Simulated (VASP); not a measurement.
A run of VASP 6.6.1 is set up as follows.

The input INCAR:

```
ALGO = Normal ; EDIFF = 1E-6
ENCUT = 600 ; GGA = PE
GGA_COMPAT = F ; ISIF = 2
ISMEAR = 0 ; LASPH = T
LCHARG = F ; LREAL = F
LWAVE = F ; NBANDS = 16
NELM = 120 ; PREC = Accurate
SIGMA = 0.01
```

File KPOINTS:

```
k-points
0
Gamma
  4 4 4
```

Contents of POSCAR:

```
GaN
1.0
    0.0000000000      2.1085153689      2.1085153689
    2.1085153689      0.0000000000      2.1085153689
    2.1085153689      2.1085153689      0.0000000000
Ga N
1 1
Direct
    0.5000000000      0.5000000000      0.5000000000
    0.0000000000      0.0000000000      0.0000000000
```

Potentials or basis: VASP PAW PBE potentials, release 64 (Ga_d, N).

Launch:

```bash
$ cat potpaw_PBE.64/Ga_d/POTCAR potpaw_PBE.64/N/POTCAR > POTCAR
$ mpirun -np 1 vasp_std > vasp.out
```

(1) Estimate the pressure.

(2) What does it give for the band gap on the k mesh?

Results:

(1) 8.2 GPa.

(2) 0.72 eV, indirect (least direct gap 2.80 eV).

Caveat: the k points lie up to 0.65 Å⁻¹ apart.

Time and hardware: the PBE single point behind this (2 atoms in its input) needed 2.5 s (wall time) on one MPI rank of Intel Xeon 6975P-C (Granite Rapids). The host was shared, so the time is rough.
